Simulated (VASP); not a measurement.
TaSb: single point with PBE

Crystal: TaSb.

```xyz
4
Lattice="4.4370 0.0000 0.1244 0.0000 3.2939 0.0000 -0.2063 0.0000 7.2462" Properties=species:S:1:pos:R:3 pbc="T T T"
Ta    0.9115    2.4704    6.9754
Ta    3.3193    0.8235    0.3952
Sb    3.1823    2.4704    5.1770
Sb    1.0485    0.8235    2.1936
```

This cell differs from its parent crystal: atoms taken out.

```yaml
Program: VASP 6.6.1
Task: single point
Functional: PBE
Potentials_or_basis: VASP PAW PBE potentials, release 64 (Ta_pv, Sb)
Cutoff: 520 eV
k_mesh: 10 × 14 × 6
Occupations: gaussian, width 0.1 eV
Spin: no spin polarisation
```

```
Pressure               : 0.1 GPa
Largest force          : 0.025 eV/Å
Band gap on the k mesh : zero (bands 16 and 17 overlap by 1.69 eV)
```

Forces in eV/Å, atoms in the order of the input:
```
Ta   0.000  0.000 -0.010
Ta   0.000  0.000  0.010
Sb   0.000  0.000 -0.025
Sb   0.000  0.000  0.025
```

Levels at points of the mesh, in eV from the Fermi level:
```tsv
k point	band 14	band 15	band 16	band 17	band 18	band 19
(0.00, 0.00, 0.00)	-0.83	-0.60	0.40	0.91	2.16	2.28
(0.50, 0.00, 0.00)	-1.10	0.25	0.25	0.44	0.44	3.11
(0.00, 0.50, 0.00)	-1.46	-0.43	-0.43	1.18	1.18	1.44
(0.50, 0.50, 0.00)	-1.99	-0.81	-0.81	0.18	0.18	2.40
(0.00, 0.00, 0.50)	-0.78	0.11	0.32	1.23	2.28	2.41
(0.50, 0.00, 0.50)	-1.71	0.25	0.25	0.86	0.86	3.09
(0.00, 0.50, 0.50)	-1.48	-0.40	-0.40	1.21	1.21	2.06
(0.50, 0.50, 0.50)	-1.63	-0.86	-0.86	-0.25	-0.25	1.95
```

It took 4.2 min on 1 thread of Intel(R) Xeon(R) Platinum 8559C (Emerald Rapids), with other jobs on the host, peak memory 0.65 GiB.

Caveat: the cell differs from its parent crystal (atoms taken out); spin-orbit coupling is left out, which moves the levels of the heavy elements.
